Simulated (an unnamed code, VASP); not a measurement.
## One calculation of HgTe, two programs

File INCAR:

```
SYSTEM = HgTe
PREC = Accurate ; ENCUT = 520
EDIFF = 1E-7 ; ISMEAR = 0
SIGMA = 0.15 ; LREAL = .FALSE.
LASPH = .TRUE. ; NELM = 80
ALGO = Normal ; ISIF = 2
LWAVE = .FALSE. ; LCHARG = .TRUE.
GGA = PE ; LELF = .TRUE.
LVHAR = .TRUE. ; NBANDS = 16
```

The input KPOINTS:

```
Automatic mesh
0
G
  14 14 14
  0 0 0
```

POSCAR

```
HgTe
1.0
    0.0000000000      3.1267950000      3.2718525000
    3.1267950000      0.0000000000      3.2718525000
    3.1267950000      3.1267950000      0.0000000000
Hg Te
1 1
Direct
    0.0000000000      0.0000000000      0.0000000000
    0.7500000000      0.7500000000      0.7500000000
```

Input for the unnamed code:

```yaml
crystal:
  lattice:
    - [0.0, 3.126795, 3.2718525]
    - [3.126795, 0.0, 3.2718525]
    - [3.126795, 3.126795, 0.0]
  atoms:
    - { symbol: Hg, position: [0.0, 0.0, 0.0] }
    - { symbol: Te, position: [0.75, 0.75, 0.75] }
basis:
  ecutwfc: 420
kpoints:
  mp_grid: { grid: [14, 14, 14] }
hamiltonian:
  xc: pbe
scf:
  occupations: { method: gaussian, width: 0.15 }
output:
  forces: true
  stress: true
  eigenvalues: true
```

Change from the starting cell: strain -0.030 along x and y, +0.015 along z, atoms carried along.

Alike in both runs: task single point; functional PBE; k mesh 14 × 14 × 14; occupations gaussian, width 0.15 eV; no spin polarisation.

```csv
,VASP,unnamed code
version,VASP 6.6.1,unnamed code
potentials or method,"VASP PAW PBE potentials, release 64 (Hg, Te)","scalar-relativistic, plane waves, PAW"
plane-wave cutoff (eV),520,420
valence electrons in the cell,18,36
```

|  | VASP | unnamed code | unnamed code less VASP |
| --- | --- | --- | --- |
| gap on the k mesh at the Fermi level (eV) | none | none | - |
| pressure (GPa) | 6.9 | 6.8 | -0.11 |
| traceless stress, the component that is largest in VASP (GPa) | -0.34 | -0.34 | +0.002 |

A gap of «none» marks a metal or a gap that the smearing closes. The functional is the same, so the differences come from potentials, cutoffs and numerics. VASP's potentials hold 18 valence electrons a cell and the unnamed code's 36, so a difference there can come from the potentials and not from the codes.

Spin-orbit coupling is off throughout.

Time and hardware:

|  | unnamed code | VASP |
| --- | --- | --- |
| wall time | 13 s | not given |
| run on | 1 thread | 1 core |
| processor | Intel Xeon 6975P-C (Granite Rapids) | Intel Xeon Platinum 8488C (Sapphire Rapids) |
| launch command | `dft run input.yaml --threads 1 --pin off --max-ram 2560MiB --backend cpu --events-out ev --progress --plain --runs-dir out` | `mpirun -np 1 vasp_std > vasp.out` |

Each time is that of a single run on a shared host, so it is rough. A run may also have computed things that aren't shown. The unnamed code was a development build. These times show the scale of the cost.
